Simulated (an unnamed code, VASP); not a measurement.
## One calculation of TaF3, two programs

```xyz
4
Lattice="3.9012 0.0000 0.0000 0.0000 3.9012 0.0000 0.0000 0.0000 3.9012" Properties=species:S:1:pos:R:3 pbc="T T T"
Ta    0.0000    0.0000    0.0000
F     0.0000    0.0000    1.9506
F     0.0000    1.9506    0.0000
F     1.9506    0.0000    0.0000
```

Alike in both runs: task relaxation of cell and atoms; functional PBE; k mesh 7 × 7 × 7; occupations fermi-dirac, width 0.05 eV; no spin polarisation; Hubbard terms Ta d U = 3.0 eV.

```csv
,VASP,unnamed code
version,VASP 6.6.1,unnamed code
potentials or method,"VASP PAW PBE potentials, release 64 (Ta_pv, F)",unnamed-code PAW
plane-wave cutoff (eV),600,420
valence electrons in the cell,32,34
```

VASP gave:

| Quantity | Value |
| --- | --- |
| gap on the k mesh at the Fermi level, each at its own relaxed structure (eV) | none |
| relaxed volume (Å³/atom) | 18.01 |
| relaxed length of the cell vector where the two differ most in proportion (Å) | 4.161 |

Problem. Which values does the unnamed code return?

Solution. gap on the k mesh at the Fermi level, each at its own relaxed structure (eV): none; relaxed volume (Å³/atom): 17.78; relaxed length of the cell vector where the two differ most in proportion (Å): 4.143.

The programs project onto different local orbitals, so the same U acts differently, and such runs can settle in different states. A gap of «none» marks a metal or a gap that the smearing closes. VASP's potentials hold 32 valence electrons a cell and the unnamed code's 34, so a difference there can come from the potentials and not from the codes.

Neither program's run includes spin-orbit coupling. Noted on VASP's run: the volume moved by over 15 %. Noted on the unnamed code's run: the volume moved by over 15 %; the plane-wave basis is chosen anew once the cell has moved, so the energies of steps on either side of that aren't comparable.

How long it took:

- unnamed code: 13 s of wall time on 2 threads of an Arm Neoverse V1, started by `dft run input.yaml --threads 2 --pin off --max-ram 5632MiB --backend cpu --events-out ev --progress --plain --runs-dir out`.

Each run was timed once on a shared host, so it is rough. The unnamed code's time covers its whole relaxation, of 10 steps. The unnamed code was a development build.
